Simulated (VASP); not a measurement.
# Ca3As (Im-3m) in VASP: relaxation of cell and atoms with PBE

Aim: the relaxation of cell and atoms of Ca3As with PBE.

All numbers are computed with VASP 6.6.1; they aren't measurements. Logs are shortened: lines on timing, memory, paths and dates and some standing lists are left out, and cuts for length are marked.

## 1. The cell of the first run

It takes space group Im-3m (No. 229, cubic). Conventional cell: a = 6.136 Å, b = 6.136 Å, c = 6.136 Å, α = 90.00°, β = 90.00°, γ = 90.00°. Within 4.0 Å of Ca (site symmetry 4/mmm) lie 4 Ca at 3.07 Å and 2 As at 3.07 Å. Within 4.0 Å of As (site symmetry m-3m) lie 6 Ca at 3.07 Å.

The cell was generated, and may not be a known phase.

## 2. Relaxation of cell and atoms, PBE

INCAR reads:

```
SYSTEM = Ca3As
PREC     = Accurate       ! precision mode
ENCUT    = 500            ! plane-wave cutoff, eV
EDIFF    = 1E-7           ! SCF threshold, eV
ISMEAR   = 0              ! smearing method
SIGMA    = 0.2            ! smearing width, eV
LREAL    = .False.        ! projectors in reciprocal space
LASPH    = .True.         ! aspherical terms in the spheres
NELM     = 120            ! most SCF steps
ALGO     = Normal         ! electronic algorithm
ISIF     = 3              ! what is computed and relaxed
LWAVE    = .False.        ! write WAVECAR
LCHARG   = .False.        ! write CHGCAR
GGA      = PE             ! functional
IBRION   = 2              ! ionic algorithm
NSW      = 36             ! ionic steps
EDIFFG   = -0.08          ! ionic threshold
GGA_COMPAT= .False.      
NELMIN   = 4
```

KPOINTS reads:

```
regular mesh
0
Gamma
  5 5 5
  0 0 0
```

POSCAR reads:

```
Ca3As
1.0
   -3.0679937700      3.0679937700      3.0679937700
    3.0679937700     -3.0679937700      3.0679937700
    3.0679937700      3.0679937700     -3.0679937700
Ca As
3 1
Direct
    0.0000000000      0.5000000000      0.5000000000
    0.5000000000      0.0000000000      0.5000000000
    0.5000000000      0.5000000000      0.0000000000
    0.0000000000      0.0000000000      0.0000000000
```

Potentials or basis: VASP PAW PBE potentials, release 64 (Ca_sv, As).

Launch:

```bash
$ cat potpaw_PBE.64/Ca_sv/POTCAR potpaw_PBE.64/As/POTCAR > POTCAR
$ mpirun -np 1 vasp_std > vasp.out
```

OUTCAR:

```text
SYSTEM = Ca3As
   PREC = Accurate
   ENCUT = 500
   EDIFF = 1E-7
   ISMEAR = 0
   LREAL = .False.
   LASPH = .True.
   NELM = 120
   ISIF = 3
   GGA = PE
   IBRION = 2
   NSW = 36
   EDIFFG = -0.08
   NELMIN = 4

 ion  position               nearest neighbor table
   1  0.000  0.500  0.500-   2 3.07   3 3.07   3 3.07   2 3.07
   2  0.500  0.000  0.500-   1 3.07   3 3.07   3 3.07   1 3.07
   3  0.500  0.500  0.000-   1 3.07   2 3.07   2 3.07   1 3.07
   4  0.000  0.000  0.000-

  LATTYP: Found a body centered cubic cell.
 ALAT       =     6.1359875400

  Lattice vectors:

 A1 = (  -3.0679937700,   3.0679937700,   3.0679937700)
 A2 = (   3.0679937700,  -3.0679937700,   3.0679937700)
 A3 = (   3.0679937700,   3.0679937700,  -3.0679937700)

Analysis of symmetry for initial positions (statically):
=====================================================================
 Subroutine PRICEL returns:
 Original cell was already a primitive cell.

 Routine SETGRP: Setting up the symmetry group for a
 body centered cubic supercell.

 Subroutine GETGRP returns: Found 48 space group operations
 (whereof 48 operations were pure point group operations)
 out of a pool of 48 trial point group operations.

The static configuration has the point symmetry O_h .

Analysis of symmetry for dynamics (positions and initial velocities):
=====================================================================
 Subroutine PRICEL returns:
 Original cell was already a primitive cell.

 Routine SETGRP: Setting up the symmetry group for a
 body centered cubic supercell.

 Subroutine GETGRP returns: Found 48 space group operations
 (whereof 48 operations were pure point group operations)
 out of a pool of 48 trial point group operations.

The dynamic configuration has the point symmetry O_h .

 Subroutine INISYM returns: Found 48 space group operations
 (whereof 48 operations are pure point group operations),
 and found     1 'primitive' translations

----------------------------------------------------------------------------------------

                                     Primitive cell

  volume of cell :     115.5110

  direct lattice vectors                    reciprocal lattice vectors
    -3.067993770  3.067993770  3.067993770     0.000000000  0.162972952  0.162972952
     3.067993770 -3.067993770  3.067993770     0.162972952  0.000000000  0.162972952
     3.067993770  3.067993770 -3.067993770     0.162972952  0.162972952  0.000000000

  length of vectors
     5.313921087  5.313921087  5.313921087     0.230478558  0.230478558  0.230478558

  position of ions in fractional coordinates (direct lattice)
     0.000000000  0.500000000  0.500000000
     0.500000000  0.000000000  0.500000000
     0.500000000  0.500000000  0.000000000
     0.000000000  0.000000000  0.000000000

  ion indices of the primitive-cell ions
   primitive index   ion index
                 1           1
                 2           2
                 3           3
                 4           4

----------------------------------------------------------------------------------------

 KPOINTS: regular mesh

Automatic generation of k-mesh.
 Grid dimensions read from file:
 generate k-points for:    5    5    5

 Generating k-lattice:

  Cartesian coordinates                     Fractional coordinates (reciprocal lattice)
     0.000000000  0.032594590  0.032594590     0.200000000  0.000000000  0.000000000
     0.032594590  0.000000000  0.032594590     0.000000000  0.200000000  0.000000000
     0.032594590  0.032594590  0.000000000     0.000000000  0.000000000  0.200000000

  Length of vectors
     0.046095712  0.046095712  0.046095712

  Shift w.r.t. Gamma in fractional coordinates (k-lattice)
     0.000000000  0.000000000  0.000000000

 Subroutine IBZKPT returns following result:
 ===========================================

 Found     10 irreducible k-points:

 Following reciprocal coordinates:
            Coordinates               Weight
  0.000000  0.000000  0.000000      1.000000
  0.200000  0.000000  0.000000     12.000000
  0.400000  0.000000  0.000000     12.000000
  0.200000  0.200000  0.000000     24.000000
  0.400000  0.200000  0.000000     24.000000
  0.200000  0.200000  0.200000      8.000000
 -0.200000  0.200000  0.200000      6.000000
 -0.400000  0.400000  0.200000     24.000000
 -0.400000 -0.400000  0.200000      8.000000
 -0.400000  0.400000  0.400000      6.000000
   k-points           NKPTS =     10   k-points in BZ     NKDIM =     10   number of bands    NBANDS=     21
   number of dos      NEDOS =    301   number of ions     NIONS =      4
   total plane-waves  NPLWV =  64000
   dimension x,y,z NGX =    40 NGY =   40 NGZ =   40
   dimension x,y,z NGXF=    80 NGYF=   80 NGZF=   80
   ions per type =               3   1
   NGX,Y,Z   is equivalent  to a cutoff of  12.51, 12.51, 12.51 a.u.
   NGXF,Y,Z  is equivalent  to a cutoff of  25.03, 25.03, 25.03 a.u.
 SYSTEM =  Ca3As
   PREC   = accura    normal or accurate (medium, high low for compatibility)
   ISTART =      0    job   : 0-new  1-cont  2-samecut
   ICHARG =      2    charge: 1-file 2-atom 10-const
   ISPIN  =      1    spin polarized calculation?
   LNONCOLLINEAR =      F non collinear calculations
   LSORBIT =      F    spin-orbit coupling
   LASPH  =      T    aspherical Exc in radial PAW
   ENCUT  =  500.0 eV  36.75 Ry    6.06 a.u.   9.69  9.69  9.69*2*pi/ulx,y,z
   NELM   =    120;   NELMIN=  4; NELMDL= -5     # of ELM steps
   EDIFF  = 0.1E-06   stopping-criterion for ELM
   LREAL  =      F    real-space projection
   EDIFFG = -.8E-01   stopping-criterion for IOM
   NSW    =     36    number of steps for IOM
   IBRION =      2    ionic relax: 0-MD 1-quasi-New 2-CG
   NFREE  =      1    steps in history (QN), initial steepest desc. (CG)
   ISIF   =      3    stress and relaxation
   ISYM   =      2    0-nonsym 1-usesym 2-fastsym
   POTIM  = 0.5000    time-step for ionic-motion
   TEBEG  =    0.0;   TEEND  =   0.0 temperature during run
   PSTRESS=    0.0 pullay stress
   NELECT =      35.0000    total number of electrons
   NUPDOWN=      -1.0000    fix difference up-down
   EMIN   =  10.00;   EMAX   =-10.00  energy-range for DOS
   EFERMI =   0.00;   METHOD = LEGACY
   ISMEAR =     0;   SIGMA  =   0.20  broadening in eV -4-tet -1-fermi 0-gaus
   EFERMI_NEDOS =   21; number of points for ismear=-14 and -15
   IALGO  =     38    algorithm
   IMIX   =      4    mixing-type and parameters
     AMIX     =   0.40;   BMIX     =  1.00
     AMIX_MAG =   1.60;   BMIX_MAG =  1.00
  volume/ion in A,a.u.               =      28.88       194.88
  Fermi-wavevector in a.u.,A,eV,Ry     =   1.099570  2.077887 16.450193  1.209055
  Thomas-Fermi vector in A             =   2.235967
   LORBIT       =      0    0 simple, 1 ext, 2 COOP (PROOUT), +10 PAW based schemes
   GGA     = PE    functional components
   LHFCALC =     F    Hartree Fock is set to
   AEXX    =    0.0000 exact exchange contribution
   IVDW    =     0    specifies the selected vdW correction
   LEPSILON=     F    determine dielectric tensor
   LRPA    =     F    only Hartree local field effects (RPA)
 conjugate gradient relaxation of ions
 non-spin polarized calculation
 Gauss-broadening in eV      SIGMA  =   0.20
  energy-cutoff  :      500.00
  volume of cell :      115.51
 maximum number of plane-waves:      2944
   NGX = 19   NGY = 19   NGZ = 19

--------------------------------------- Ionic step        1  -------------------------------------------

 number of electron      34.9999999 magnetization

 Free energy of the ion-electron system (eV)
  ---------------------------------------------------
  ext. energy  EPLUGINS =         0.00000000
  ---------------------------------------------------
  free energy    TOTEN  =        -9.82686027 eV

  energy without entropy =       -9.70765225  energy(sigma->0) =       -9.76725626

------------------------ aborting loop because EDIFF is reached ----------------------------------------

  FORCE on cell =-STRESS in cart. coord.  units (eV):
  Direction    XX          YY          ZZ          XY          YZ          ZX
  --------------------------------------------------------------------------------------
  -------------------------------------------------------------------------------------
  Total        2.9910287      2.9910287      2.9910287      0.0000000      0.0000000     -0.0000000
  in kB       41.4865914     41.4865914     41.4865914      0.0000000      0.0000000     -0.0000000
  external PRESSURE =      41.4865914 kB  Pullay stress =       0.0000000 kB

 VOLUME and BASIS-vectors are now :
 -----------------------------------------------------------------------------
  energy-cutoff  :      500.00
  volume of cell :      115.51
      direct lattice vectors                 reciprocal lattice vectors
    -3.067993770  3.067993770  3.067993770     0.000000000  0.162972952  0.162972952
     3.067993770 -3.067993770  3.067993770     0.162972952  0.000000000  0.162972952
     3.067993770  3.067993770 -3.067993770     0.162972952  0.162972952  0.000000000
[... 39 lines left out ...]
 POSITION                                       TOTAL-FORCE (eV/Angst)
 -----------------------------------------------------------------------------------
      0.00000      3.17867      3.17867         0.000000      0.000000      0.000000
      0.00000      3.17867      0.00000        -0.000000     -0.000000     -0.000000
      0.00000      0.00000      3.17867        -0.000000     -0.000000     -0.000000
      3.17867      3.17867      3.17867        -0.000000      0.000000      0.000000
 -----------------------------------------------------------------------------------
    total drift:                               -0.000000     -0.000000      0.000000

  FREE ENERGIE OF THE ION-ELECTRON SYSTEM (eV)
  ---------------------------------------------------
  free  energy   TOTEN  =       -10.0513843656 eV

  energy  without entropy=       -9.9648516017  energy(sigma->0) =      -10.00811798

--------------------------------------- Ionic step        3  -------------------------------------------

 number of electron      35.0000015 magnetization

 Free energy of the ion-electron system (eV)
  ---------------------------------------------------
  ext. energy  EPLUGINS =         0.00000000
  ---------------------------------------------------
  free energy    TOTEN  =       -10.09432313 eV

  energy without entropy =      -10.01932128  energy(sigma->0) =      -10.05682221

 E-fermi :   2.6792     XC(G=0):  -8.2216

 val. band max:        2.6602729394   @ k =  -0.2000   0.2000   0.2000
 cond. band min:       2.8035389591   @ k =   0.4000   0.2000   0.0000
 fundamental gap:      0.1432660197
 Fermi energy:         2.6792261916

 k-point     1 :       0.0000    0.0000    0.0000
  band No.  band energies     occupation
      1     -39.4547      2.00000
      2     -39.3889      2.00000
      3     -39.3889      2.00000
      4     -20.7091      2.00000
      5     -20.7091      2.00000
      6     -20.7091      2.00000
[... 13 lines left out ...]
     20       2.3186      1.98923
     21       3.1949      0.00027
[... 236 lines left out ...]
 POSITION                                       TOTAL-FORCE (eV/Angst)
 -----------------------------------------------------------------------------------
      3.26747      0.00000      0.00000        -0.000000      0.000000     -0.000000
      0.00000      3.26747      0.00000        -0.000000     -0.000000     -0.000000
      0.00000      0.00000      3.26747         0.000000     -0.000000     -0.000000
      0.00000      0.00000      0.00000         0.000000     -0.000000      0.000000
 -----------------------------------------------------------------------------------
    total drift:                               -0.000000     -0.000000      0.000000

  FREE ENERGIE OF THE ION-ELECTRON SYSTEM (eV)
  ---------------------------------------------------
  free  energy   TOTEN  =       -10.0943231327 eV

  energy  without entropy=      -10.0193212795  energy(sigma->0) =      -10.05682221

 reached required accuracy - stopping structural energy minimisation
```

Run time: 100 s. Hardware: 1 thread of Intel Xeon 8481C, shared host; peak memory 0.25 GiB.

Results:

| Item | Value |
| --- | --- |
| Free energy | -10.0943 eV |
| Relaxed volume | 34.88 Å³/atom |
| Relaxed cell | a = 5.659 Å, b = 5.659 Å, c = 5.659 Å, α = 109.47°, β = 109.47°, γ = 109.47° |
| Space group after relaxing (to 0.1 Å) | Im-3m (No. 229) |
| Energy gained by relaxing | 66.9 meV/atom |
| Ionic steps | 3 |
| Pressure after relaxing | -0.2 GPa |
| Band gap on the k mesh | zero (an odd number of electrons rules out a gap without spin polarisation) |

Step by step:
| step | energy change (eV) | largest force (eV/Å) | pressure (GPa) | volume (Å³) |
| --- | --- | --- | --- | --- |
| 1 | 0.0000 | 0.0000 | 4.15 | 115.51 |
| 2 | -0.2245 | 0.0000 | 1.51 | 128.47 |
| 3 | -0.2675 | 0.0000 | -0.18 | 139.54 |

Final structure:
```
Ca As
1.0
    -3.26747    3.26747    3.26747
     3.26747   -3.26747    3.26747
     3.26747    3.26747   -3.26747
Ca As
3 1
Direct
  0.00000 0.50000 0.50000
  0.50000 0.00000 0.50000
  0.50000 0.50000 0.00000
  0.00000 0.00000 0.00000
```

Caveat: the volume moved by over 15 % at a fixed basis, so the end points are rough.

The gap in the log of VASP goes by the Fermi energy; the results here count the filled bands.